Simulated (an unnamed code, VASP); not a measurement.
## Two plane-wave programs on VN

```
V N
1.0
     0.00000    2.06246    2.06246
     2.06246    0.00000    2.06246
     2.06246    2.06246    0.00000
V N
1 1
Direct
  0.00000 0.00000 0.00000
  0.50000 0.50000 0.50000
```

Alike in both runs: task single point; functional PBE; k mesh 6 × 6 × 6; occupations tetrahedron; collinear spin.

|  | VASP | unnamed code |
| --- | --- | --- |
| version | VASP 6.6.1 | unnamed code |
| potentials or method | VASP PAW PBE potentials, release 64 (V_sv, N) | scalar-relativistic, plane waves, PAW |
| plane-wave cutoff (eV) | 600 | 653 |
| valence electrons in the cell | 18 | 18 |

The unnamed code gave:

| Item | Value |
| --- | --- |
| gap on the k mesh at the Fermi level (eV) | none |
| pressure (GPa) | -1.7 |
| net moment per atom (μB) | 0.00 |

Q: What did VASP give for the same quantities?

A: gap on the k mesh at the Fermi level (eV): none; pressure (GPa): -1.1; net moment per atom (μB): 0.00.

A gap of «none» marks a metal or a gap that the smearing closes. The unnamed code's warnings: band table not solved further, seeded moment not kept, stability check not made, tetrahedron derivatives may miss energy slope.

The k mesh is coarse, so the values compare programs but aren't converged.

Time and hardware:

|  | VASP | unnamed code |
| --- | --- | --- |
| wall time | not given | 6.3 s |
| run on | 1 core | 1 thread |
| processor | Intel Xeon 8259CL | not recorded |
| launch command | `mpirun -np 1 vasp_std > vasp.out` | `dft run input.yaml --threads 1 --pin off --max-ram 1331MiB --backend cpu --events-out ev --progress --plain --runs-dir out` |

Each time is that of a single run on a shared host, so it is rough. A run may also have computed things that aren't shown. The unnamed code was a development build.
